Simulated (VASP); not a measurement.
# Re: single point with BLYP

Re:

```
Re
1.0
     2.76534    0.00000    0.00000
    -1.38267    2.39485    0.00000
     0.00000    0.00000    4.47358
Re
2
Direct
  0.33333 0.66667 0.25000
  0.66667 0.33333 0.75000
```

```yaml
Program: VASP 6.6.1
Task: single point
Functional: BLYP
Potentials_or_basis: VASP PAW PBE potentials, release 64 (Re)
Cutoff: 600 eV
k_mesh: 3 × 3 × 2, shifted
Occupations: gaussian, width 0.1 eV
Spin: no spin polarisation
```

| Quantity | Value |
| --- | --- |
| Pressure | 18.0 GPa |
| Band gap on the k mesh | zero (bands 7 and 8 overlap by 2.07 eV) |

Stress tensor (GPa, compression positive):
```
17.58  0.00  0.00
 0.00 17.58  0.00
 0.00  0.00 18.82
```

Levels at points of the mesh, in eV from the Fermi level:
| k point | band 4 | band 5 | band 6 | band 7 | band 8 | band 9 | band 10 | band 11 |
| --- | --- | --- | --- | --- | --- | --- | --- | --- |
| (0.50, 0.50, 0.00) | -1.89 | -1.50 | -1.30 | -0.58 | 3.89 | 4.31 | 4.41 | 6.06 |
| (0.50, 0.00, 0.00) | -1.89 | -1.50 | -1.30 | -0.58 | 3.89 | 4.31 | 4.41 | 6.06 |
| (0.00, 0.50, 0.00) | -1.89 | -1.50 | -1.30 | -0.58 | 3.89 | 4.31 | 4.41 | 6.06 |
| (0.50, 0.50, 0.50) | -4.04 | 0.42 | 0.42 | 1.14 | 1.14 | 4.19 | 4.19 | 4.80 |
| (0.50, 0.00, 0.50) | -4.04 | 0.42 | 0.42 | 1.14 | 1.14 | 4.19 | 4.19 | 4.80 |
| (0.00, 0.50, 0.50) | -4.04 | 0.42 | 0.42 | 1.14 | 1.14 | 4.19 | 4.19 | 4.80 |

Run time: 26 s on 1 thread of Intel(R) Xeon(R) Platinum 8259CL CPU @ 2.50GHz (Skylake/Cascade Lake) (shared host), peak memory 0.15 GiB.

Caveat: the k points lie up to 0.87 Å⁻¹ apart, too coarse for converged energies and pressures of a metal; the PAW data sets were made with another functional, which shifts forces and pressure a little; spin-orbit coupling is left out, which moves the levels of the heavy elements.
